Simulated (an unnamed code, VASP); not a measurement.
**Te in VASP and in the unnamed code**

```xyz
3
Lattice="4.4540 0.0000 0.0000 -2.2270 3.8573 0.0000 0.0000 0.0000 5.9240" Properties=species:S:1:pos:R:3 pbc="T T T"
Te    1.6279    2.8197    0.0000
Te   -0.5991    1.0376    3.9493
Te    1.1981    0.0000    1.9747
```

Alike in both runs: functional HF; k mesh 4 × 4 × 3; occupations fermi-dirac, width 0.05 eV; no spin polarisation.

|  | VASP | unnamed code |
| --- | --- | --- |
| version | VASP 6.6.1 | unnamed code |
| potentials or method | VASP PAW PBE potentials, release 64 (Te) | unnamed-code PAW |
| plane-wave cutoff (eV) | 520 | 420 |
| valence electrons in the cell | 18 | 48 |
| task | single point | band structure |

|  | VASP | unnamed code | unnamed code less VASP |
| --- | --- | --- | --- |
| gap on the k mesh at the Fermi level (eV) | 6.42 | 6.07 | -0.344 |
| pressure (GPa) | -1.9 | 4.1 | +5.95 |
| traceless stress, the component that is largest in VASP (GPa) | -3.90 | -2.09 | +1.812 |
| rms of the force components (eV/Å) | 1.201 | 0.925 | -0.2766 |

VASP's potentials were made for PBE, not for HF. Atom by atom the forces differ by 0.277 eV/Å (rms over components). With one functional, cell and mesh, what is left measures potentials, basis and numerics. VASP's potentials hold 18 valence electrons a cell and the unnamed code's 48, so a difference there can come from the potentials and not from the codes.

Spin-orbit coupling is off throughout.

Cost of the runs:

|  | VASP | unnamed code |
| --- | --- | --- |
| wall time | not given | 12 min |
| run on | 1 core | 2 threads |
| processor | Intel Xeon Platinum 8259CL (Skylake/Cascade Lake) | Intel Xeon at 2.5 GHz (Skylake/Cascade Lake) |
| launch command | `mpirun -np 1 vasp_std > vasp.out` | `dft run input.yaml --threads 2 --pin off --max-ram 5632MiB --backend cpu --events-out ev --progress --plain --runs-dir out` |

Each run was timed once on a host shared with other jobs, which can slow it. A time includes anything else that the run computed. The unnamed code was a development build.
